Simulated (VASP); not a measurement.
# La2O3 (P-3m1) in VASP: single point with PBE

Aim: the single point of La2O3 with PBE.

Everything below comes from runs of VASP 6.6.1. Logs are shortened: lines on timing, memory, paths and dates and some standing lists are left out, and cuts for length are marked.

## Step 1: The cell of the first run

It takes space group P-3m1 (No. 164, trigonal). The conventional cell has a = 3.941 Å, b = 3.941 Å, c = 6.188 Å, α = 90.00°, β = 90.00°, γ = 120.00°. Within 3.1 Å of La (site symmetry 3m) lie 7 O at 2.37 to 2.74 Å. O (site symmetry -3m) has 6 La at 2.74 Å and 6 O at 3.16 Å within 3.6 Å. O (site symmetry 3m) has 4 La at 2.37 to 2.46 Å and 6 O at 2.90 to 3.16 Å within 3.2 Å.

## Step 2: Single point, PBE

Input file INCAR:

```
SYSTEM = La2O3
ALGO = Normal
EDIFF = 1E-6
ENCUT = 600
GGA = PE
GGA_COMPAT = .False.
ISIF = 2
ISMEAR = 0
LASPH = .True.
LCHARG = .False.
LMAXMIX = 6
LREAL = .False.
LWAVE = .False.
NBANDS = 28
NELM = 200
PREC = Accurate
SIGMA = 0.02
```

Input file KPOINTS:

```
k-points
0
Gamma
  9 9 4
  0 0 0
```

Input file POSCAR:

```
La2O3
1.0
    3.9405909709      0.0000000000      0.0000000000
   -1.9702954855      3.4126518867      0.0000000000
    0.0000000000      0.0000000000      6.1876273059
La O
2 3
Direct
    0.3333333333      0.6666666667      0.2473650977
    0.6666666667      0.3333333333      0.7526349023
    0.0000000000      0.0000000000      0.0000000000
    0.3333333333      0.6666666667      0.6453149581
    0.6666666667      0.3333333333      0.3546850419
```

Potentials or basis: VASP PAW PBE potentials, release 64 (La, O).

Run with:

```
$ cat potpaw_PBE.64/La/POTCAR potpaw_PBE.64/O/POTCAR > POTCAR
$ mpirun -np 1 vasp_std > vasp.out
```

OUTCAR:

```text
SYSTEM = La2O3
   EDIFF = 1E-6
   ENCUT = 600
   GGA = PE
   ISIF = 2
   ISMEAR = 0
   LASPH = .True.
   LREAL = .False.
   NELM = 200
   PREC = Accurate

 ion  position               nearest neighbor table
   1  0.333  0.667  0.247-   5 2.37   5 2.37   5 2.37   4 2.46   3 2.74   3 2.74   3 2.74
   2  0.667  0.333  0.753-   4 2.37   4 2.37   4 2.37   5 2.46   3 2.74   3 2.74   3 2.74
   3  0.000  0.000  0.000-   1 2.74   2 2.74   2 2.74   1 2.74   2 2.74   1 2.74
   4  0.333  0.667  0.645-   2 2.37   2 2.37   2 2.37   1 2.46
   5  0.667  0.333  0.355-   1 2.37   1 2.37   1 2.37   2 2.46

  LATTYP: Found a hexagonal cell.
 ALAT       =     3.9405909709
 C/A-ratio  =     1.5702282606

  Lattice vectors:

 A1 = (   3.9405909709,   0.0000000000,   0.0000000000)
 A2 = (  -1.9702954855,   3.4126518867,   0.0000000000)
 A3 = (   0.0000000000,   0.0000000000,   6.1876273059)

Analysis of symmetry for initial positions (statically):
=====================================================================
 Subroutine PRICEL returns:
 Original cell was already a primitive cell.

 Routine SETGRP: Setting up the symmetry group for a
 hexagonal supercell.

 Subroutine GETGRP returns: Found 12 space group operations
 (whereof 12 operations were pure point group operations)
 out of a pool of 24 trial point group operations.

The static configuration has the point symmetry D_3d.

Analysis of symmetry for dynamics (positions and initial velocities):
=====================================================================
 Subroutine PRICEL returns:
 Original cell was already a primitive cell.

 Routine SETGRP: Setting up the symmetry group for a
 hexagonal supercell.

 Subroutine GETGRP returns: Found 12 space group operations
 (whereof 12 operations were pure point group operations)
 out of a pool of 24 trial point group operations.

The dynamic configuration has the point symmetry D_3d.

 Subroutine INISYM returns: Found 12 space group operations
 (whereof 12 operations are pure point group operations),
 and found     1 'primitive' translations

----------------------------------------------------------------------------------------

                                     Primitive cell

  volume of cell :      83.2104

  direct lattice vectors                    reciprocal lattice vectors
     3.940590971  0.000000000  0.000000000     0.253769043  0.146513625  0.000000000
    -1.970295486  3.412651887  0.000000000     0.000000000  0.293027251  0.000000000
     0.000000000  0.000000000  6.187627306     0.000000000  0.000000000  0.161612836

  length of vectors
     3.940590971  3.940590971  6.187627306     0.293027251  0.293027251  0.161612836

  position of ions in fractional coordinates (direct lattice)
     0.333333333  0.666666667  0.247365098
     0.666666667  0.333333333  0.752634902
     0.000000000  0.000000000  0.000000000
     0.333333333  0.666666667  0.645314958
     0.666666667  0.333333333  0.354685042

  ion indices of the primitive-cell ions
   primitive index   ion index
                 1           1
                 2           2
                 3           3
                 4           4
                 5           5

----------------------------------------------------------------------------------------

 KPOINTS: k-points

Automatic generation of k-mesh.
 Grid dimensions read from file:
 generate k-points for:    9    9    4

 Generating k-lattice:

  Cartesian coordinates                     Fractional coordinates (reciprocal lattice)
     0.028196560  0.016279292  0.000000000     0.111111111  0.000000000  0.000000000
     0.000000000  0.032558583  0.000000000     0.000000000  0.111111111  0.000000000
     0.000000000  0.000000000  0.040403209     0.000000000  0.000000000  0.250000000

  Length of vectors
     0.032558583  0.032558583  0.040403209

  Shift w.r.t. Gamma in fractional coordinates (k-lattice)
     0.000000000  0.000000000  0.000000000

 Subroutine IBZKPT returns following result:
 ===========================================

 Found     43 irreducible k-points:

 Following reciprocal coordinates:
            Coordinates               Weight
  0.000000  0.000000  0.000000      1.000000
  0.111111  0.000000  0.000000      6.000000
  0.222222  0.000000  0.000000      6.000000
  0.333333  0.000000  0.000000      6.000000
  0.444444  0.000000  0.000000      6.000000
  0.111111  0.111111  0.000000      6.000000
[... 16 lines left out ...]
  0.222222  0.111111  0.250000     12.000000
 -0.111111  0.333333  0.250000     12.000000
 [... further k-points ...]
   k-points           NKPTS =     43   k-points in BZ     NKDIM =     43   number of bands    NBANDS=     28
   number of dos      NEDOS =    301   number of ions     NIONS =      5
   total plane-waves  NPLWV =  51200
   dimension x,y,z NGX =    32 NGY =   32 NGZ =   50
   dimension x,y,z NGXF=    64 NGYF=   64 NGZF=  100
   ions per type =               2   3
   NGX,Y,Z   is equivalent  to a cutoff of  13.50, 13.50, 13.43 a.u.
   NGXF,Y,Z  is equivalent  to a cutoff of  27.00, 27.00, 26.87 a.u.
 SYSTEM =  La2O3
   PREC   = accura    normal or accurate (medium, high low for compatibility)
   ISTART =      0    job   : 0-new  1-cont  2-samecut
   ICHARG =      2    charge: 1-file 2-atom 10-const
   ISPIN  =      1    spin polarized calculation?
   LNONCOLLINEAR =      F non collinear calculations
   LSORBIT =      F    spin-orbit coupling
   LASPH  =      T    aspherical Exc in radial PAW
   ENCUT  =  600.0 eV  44.10 Ry    6.64 a.u.   7.87  7.87 12.36*2*pi/ulx,y,z
   NELM   =    200;   NELMIN=  2; NELMDL= -5     # of ELM steps
   EDIFF  = 0.1E-05   stopping-criterion for ELM
   LREAL  =      F    real-space projection
[... 7 lines left out ...]
   TEBEG  =    0.0;   TEEND  =   0.0 temperature during run
   PSTRESS=    0.0 pullay stress
   NELECT =      40.0000    total number of electrons
   NUPDOWN=      -1.0000    fix difference up-down
   EMIN   =  10.00;   EMAX   =-10.00  energy-range for DOS
   EFERMI =   0.00;   METHOD = LEGACY
   ISMEAR =     0;   SIGMA  =   0.02  broadening in eV -4-tet -1-fermi 0-gaus
   EFERMI_NEDOS =   21; number of points for ismear=-14 and -15
   IALGO  =     38    algorithm
   IMIX   =      4    mixing-type and parameters
     AMIX     =   0.40;   BMIX     =  1.00
     AMIX_MAG =   1.60;   BMIX_MAG =  1.00
  volume/ion in A,a.u.               =      16.64       112.31
  Fermi-wavevector in a.u.,A,eV,Ry     =   1.282436  2.423452 22.376710  1.644642
  Thomas-Fermi vector in A             =   2.414748
   LORBIT       =      0    0 simple, 1 ext, 2 COOP (PROOUT), +10 PAW based schemes
   GGA     = PE    functional components
   LHFCALC =     F    Hartree Fock is set to
   AEXX    =    0.0000 exact exchange contribution
   IVDW    =     0    specifies the selected vdW correction
   LEPSILON=     F    determine dielectric tensor
   LRPA    =     F    only Hartree local field effects (RPA)
 non-spin polarized calculation
 Gauss-broadening in eV      SIGMA  =   0.02
  energy-cutoff  :      600.00
  volume of cell :       83.21
 maximum number of plane-waves:      2802
   NGX = 15   NGY = 15   NGZ = 25

 number of electron      40.0000000 magnetization

 Free energy of the ion-electron system (eV)
  ---------------------------------------------------
  ext. energy  EPLUGINS =         0.00000000
  ---------------------------------------------------
  free energy    TOTEN  =       -41.83280074 eV

  energy without entropy =      -41.83280074  energy(sigma->0) =      -41.83280074

 E-fermi :   5.9800     XC(G=0): -10.3852

 val. band max:        5.7887978322   @ k =   0.4444   0.0000   0.5000
 cond. band min:       9.6665365428   @ k =   0.3333   0.3333   0.0000
 fundamental gap:      3.8777387106
 Fermi energy:         5.9799830726

 k-point     1 :       0.0000    0.0000    0.0000
  band No.  band energies     occupation
      1     -24.0592      2.00000
      2     -23.8404      2.00000
      3     -11.0753      2.00000
      4      -9.8492      2.00000
      5      -9.3915      2.00000
      6      -7.5225      2.00000
[... 20 lines left out ...]
     27      11.1078      0.00000
     28      11.3008      0.00000

 k-point     2 :       0.1111    0.0000    0.0000
  band No.  band energies     occupation
      1     -24.0392      2.00000
      2     -23.8317      2.00000
      3     -11.0771      2.00000
      4     -10.0777      2.00000
      5      -9.5561      2.00000
      6      -7.5698      2.00000
[... 20 lines left out ...]
     27      11.1915      0.00000
     28      11.3313      0.00000

 k-point     3 :       0.2222    0.0000    0.0000
  band No.  band energies     occupation
      1     -23.9862      2.00000
      2     -23.8112      2.00000
      3     -11.1365      2.00000
      4     -10.5592      2.00000
      5      -9.7563      2.00000
      6      -7.6792      2.00000
[... 20 lines left out ...]
     27      11.2234      0.00000
     28      11.2706      0.00000

 k-point     4 :       0.3333    0.0000    0.0000
  band No.  band energies     occupation
      1     -23.9196      2.00000
      2     -23.7928      2.00000
      3     -11.2872      2.00000
      4     -11.0224      2.00000
      5      -9.7082      2.00000
      6      -7.7923      2.00000
[... 578 lines left out ...]
     27      11.1241      0.00000
     28      11.2788      0.00000

 k-point    23 :       0.2222    0.1111    0.2500
  band No.  band energies     occupation
      1     -23.9220      2.00000
      2     -23.8189      2.00000
      3     -11.2680      2.00000
      4     -10.8588      2.00000
      5      -9.7372      2.00000
      6      -7.7821      2.00000
[... 20 lines left out ...]
     27      11.1903      0.00000
     28      11.2419      0.00000

 k-point    24 :      -0.1111    0.3333    0.2500
  band No.  band energies     occupation
      1     -23.9224      2.00000
      2     -23.8185      2.00000
      3     -11.2667      2.00000
      4     -10.9120      2.00000
      5      -9.5966      2.00000
      6      -7.8287      2.00000
[... 20 lines left out ...]
     27      11.1329      0.00000
     28      11.2157      0.00000

 [... further k-points ...]

------------------------ aborting loop because EDIFF is reached ----------------------------------------

  FORCE on cell =-STRESS in cart. coord.  units (eV):
  Direction    XX          YY          ZZ          XY          YZ          ZX
  --------------------------------------------------------------------------------------
  -------------------------------------------------------------------------------------
  Total       -0.2310989     -0.2310989     -0.1916128      0.0000000      0.0000000     -0.0000000
  in kB       -4.4497019     -4.4497019     -3.6894167      0.0000000      0.0000000     -0.0000000
  external PRESSURE =      -4.1962735 kB  Pullay stress =       0.0000000 kB

 VOLUME and BASIS-vectors are now :
 -----------------------------------------------------------------------------
  energy-cutoff  :      600.00
  volume of cell :       83.21
      direct lattice vectors                 reciprocal lattice vectors
     3.940590971  0.000000000  0.000000000     0.253769043  0.146513625  0.000000000
    -1.970295486  3.412651887  0.000000000     0.000000000  0.293027251  0.000000000
     0.000000000  0.000000000  6.187627306     0.000000000  0.000000000  0.161612836

 POSITION                                       TOTAL-FORCE (eV/Angst)
 -----------------------------------------------------------------------------------
     -0.00000      2.27510      1.53060        -0.000000      0.000000      0.015834
      1.97030      1.13755      4.65702         0.000000     -0.000000     -0.015834
      0.00000      0.00000      0.00000        -0.000000      0.000000     -0.000000
     -0.00000      2.27510      3.99297        -0.000000      0.000000      0.004804
      1.97030      1.13755      2.19466         0.000000     -0.000000     -0.004804
 -----------------------------------------------------------------------------------
    total drift:                               -0.000000      0.000000      0.000000

  FREE ENERGIE OF THE ION-ELECTRON SYSTEM (eV)
  ---------------------------------------------------
  free  energy   TOTEN  =       -41.8328007434 eV

  energy  without entropy=      -41.8328007434  energy(sigma->0) =      -41.83280074
```

It took 2.8 min on 1 thread of Intel Xeon 8481C, shared host; peak memory 0.29 GiB.

What came out:

* Free energy: -41.8328 eV
* Pressure: -0.4 GPa
* Largest force: 0.016 eV/Å
* Band gap on the k mesh: 3.88 eV (least direct gap 3.98 eV)

Forces on the atoms (eV/Å):
```
La   0.000  0.000  0.016
La   0.000  0.000 -0.016
O    0.000  0.000  0.000
O    0.000  0.000  0.005
O    0.000  0.000 -0.005
```

Stress tensor (GPa, compression positive):
```
-0.44  0.00  0.00
 0.00 -0.44  0.00
 0.00  0.00 -0.37
```

Caveat: spin-orbit coupling is left out, which moves the levels of the heavy elements.
